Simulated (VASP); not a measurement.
A run of VASP 6.6.1 is set up as follows.

Contents of INCAR:

```
SYSTEM = TiC
PREC     = Accurate       ! precision mode
ENCUT    = 600            ! plane-wave cutoff, eV
EDIFF    = 1E-7           ! SCF threshold, eV
ISMEAR   = 0              ! smearing method
SIGMA    = 0.1            ! smearing width, eV
LREAL    = .FALSE.        ! projectors in reciprocal space
LASPH    = .TRUE.         ! aspherical terms in the spheres
NELM     = 60             ! most SCF steps
ALGO     = Normal         ! electronic algorithm
ISIF     = 3              ! what is computed and relaxed
LWAVE    = .FALSE.        ! write WAVECAR
LCHARG   = .FALSE.        ! write CHGCAR
GGA      = PE             ! functional
IBRION   = 2              ! ionic algorithm
NSW      = 100            ! ionic steps
EDIFFG   = -0.01          ! ionic threshold
```

Contents of KPOINTS:

```
Automatic mesh
0
G
  20 20 8
  0 0 0
```

Contents of POSCAR:

```
TiC
1.0
    1.3241260919     -2.7110041265      0.0000000000
    1.3241260919      2.7110041265      0.0000000000
    0.0000000000      0.0000000000      7.1695490142
Ti C
2 2
Direct
    0.0000000000      0.0000000000      0.3052824469
    0.0000000000      0.0000000000      0.6947175531
    0.2469961658      0.2469961658      0.0000000000
    0.7530038342      0.7530038342      0.0000000000
```

Potentials or basis: VASP PAW PBE potentials, release 64 (Ti_sv, C).

Launch:

```bash
$ cat potpaw_PBE.64/Ti_sv/POTCAR potpaw_PBE.64/C/POTCAR > POTCAR
$ mpirun -np 1 vasp_std > vasp.out
```

**Question.** Predict the relaxed cell.

**Answer.** a = 3.029 Å, b = 3.029 Å, c = 7.162 Å, α = 90.00°, β = 90.00°, γ = 128.24°.

**Question.** Predict the relaxed volume.

**Answer.** 12.90 Å³/atom.

Forces in eV/Å, atoms in the order of the input:
```
Ti   0.000  0.000  0.003
Ti   0.000  0.000 -0.003
C   -0.004  0.000  0.000
C    0.004  0.000  0.000
```

The PBE cell relaxation behind this (4 atoms in its input) took 26 min on one MPI rank of Intel Xeon 6975P-C (Granite Rapids). The host was shared, so the time is rough.
